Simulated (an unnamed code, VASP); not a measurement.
## Cd12I23Br: VASP beside the unnamed code

```
Cd I Br
1.0
     8.57741    0.00000    0.00000
    -4.28870    7.42825    0.00000
     0.00000    0.00000   21.84685
Cd I Br
12 23 1
Cartesian
  2.1313 1.2305 7.2420
  0.0000 4.9522 7.2443
  6.4461 1.2305 7.2420
  4.2887 4.9672 7.2420
  0.0000 2.4757 14.5653
  -2.1447 6.1904 14.5653
  4.2887 2.4761 14.5650
  2.1447 6.1904 14.5653
  0.0000 0.0000 0.0184
  -2.1429 3.7150 0.0198
  4.2887 -0.0017 0.0198
  2.1429 3.7150 0.0198
  0.0000 2.4738 1.7491
  -2.1463 6.1914 1.7491
  4.2887 2.4761 1.7466
  2.1463 6.1914 1.7491
  0.0000 2.4768 8.9708
  -2.1437 6.1899 8.9708
  4.2887 2.4761 8.9674
  2.1437 6.1899 8.9708
  2.1449 1.2384 20.1353
  0.0000 4.9522 20.1349
  6.4325 1.2384 20.1353
  4.2887 4.9515 20.1353
  2.1443 1.2380 12.8343
  0.0000 4.9522 12.8338
  6.4331 1.2380 12.8343
  4.2887 4.9523 12.8343
  -2.1469 3.7126 5.5186
  4.2887 0.0030 5.5186
  2.1469 3.7126 5.5186
  0.0000 0.0000 16.2955
  -2.1442 3.7142 16.2943
  4.2887 -0.0002 16.2943
  2.1442 3.7142 16.2943
  0.0000 0.0000 5.7553
```

Alike in both runs: functional PBE; k mesh 3 × 3 × 1; occupations fermi-dirac, width 0.01 eV; no spin polarisation.

The unnamed code relaxed the structure, and its values are those at the end. VASP's run is a single point on that final structure, the one shown.

|  | VASP | unnamed code |
| --- | --- | --- |
| version | VASP 6.6.1 | unnamed code |
| potentials or method | VASP PAW PBE potentials, release 64 (Cd, I, Br) | plane-wave PAW, scalar-relativistic |
| plane-wave cutoff (eV) | 520 | 420 |
| valence electrons in the cell | 312 | 638 |

```csv
,VASP,unnamed code,unnamed code less VASP
gap on the k mesh at the Fermi level (eV),2.25,2.26,+0.007
pressure (GPa),0.5,0.4,-0.10
rms of the force components (eV/Å),0.009,0.001,-0.0076
```

VASP's potentials hold 312 valence electrons a cell and the unnamed code's 638, so a difference there can come from the potentials and not from the codes. The unnamed code's warnings: stress scf threshold loose.

Neither program's run includes spin-orbit coupling.

Time and hardware:

|  | VASP | unnamed code |
| --- | --- | --- |
| wall time | not given | 203 s |
| run on | 1 MPI rank | 4 threads |
| processor | Intel Xeon Platinum 8481C (Sapphire Rapids) | Arm Neoverse V2 |
| GPUs | 1 NVIDIA H100 GPU | none |
| launch command | `mpirun -np 1 vasp_std > vasp.out` | `dft run input.yaml --threads 4 --pin off --max-ram 8192MiB --backend cpu --events-out ev --progress --plain --runs-dir out` |

Each run was timed once on a host shared with other jobs, which can slow it. The unnamed code's time covers its whole relaxation, of 4 steps. The unnamed code was a development build.
